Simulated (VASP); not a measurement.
## HfOF: single point with PBE

The system is HfOF, a sheet with vacuum.

```
Hf O F
1.0
     3.22086    0.00000    0.00000
    -1.61043    2.78935    0.00000
     0.00000    0.00000   27.69933
Hf O F
1 1 1
Direct
  0.00000 0.00000 0.28474
  0.66667 0.33333 0.25035
  0.33333 0.66667 0.33331
```

| Item | Value |
| --- | --- |
| Program | VASP 6.6.1 |
| Task | single point |
| Functional | PBE |
| Potentials or basis | VASP PAW PBE potentials, release 64 (Hf_pv, O, F) |
| Cutoff | 520 eV |
| k mesh | 6 × 6 × 1 |
| Occupations | gaussian, width 0.1 eV |
| Spin | no spin polarisation |

* Largest force: 0.192 eV/Å
* Band gap on the k mesh: zero (an odd number of electrons rules out a gap without spin polarisation)

Forces on the atoms (eV/Å):
```
Hf   0.000  0.000 -0.049
O    0.000  0.000  0.192
F    0.000  0.000 -0.143
```

Levels at points of the mesh, in eV from the Fermi level:
| k point | band 9 | band 10 | band 11 | band 12 | band 13 | band 14 |
| --- | --- | --- | --- | --- | --- | --- |
| (0.00, 0.00, 0.00) | -6.40 | -6.29 | -6.29 | 0.05 | 0.94 | 0.94 |
| (0.50, 0.00, 0.00) | -6.90 | -6.05 | -5.73 | -0.16 | 1.95 | 2.86 |

Run time: 68 s on 1 thread of Intel Xeon 8481C, with other jobs on the host, peak memory 0.35 GiB.

Caveat: the k points lie up to 0.38 Å⁻¹ apart, too coarse for converged energies and pressures of a metal; spin-orbit coupling is left out, which moves the levels of the heavy elements; an odd number of electrons without spin polarisation forces a metal; a magnetic or distorted state may lie lower.
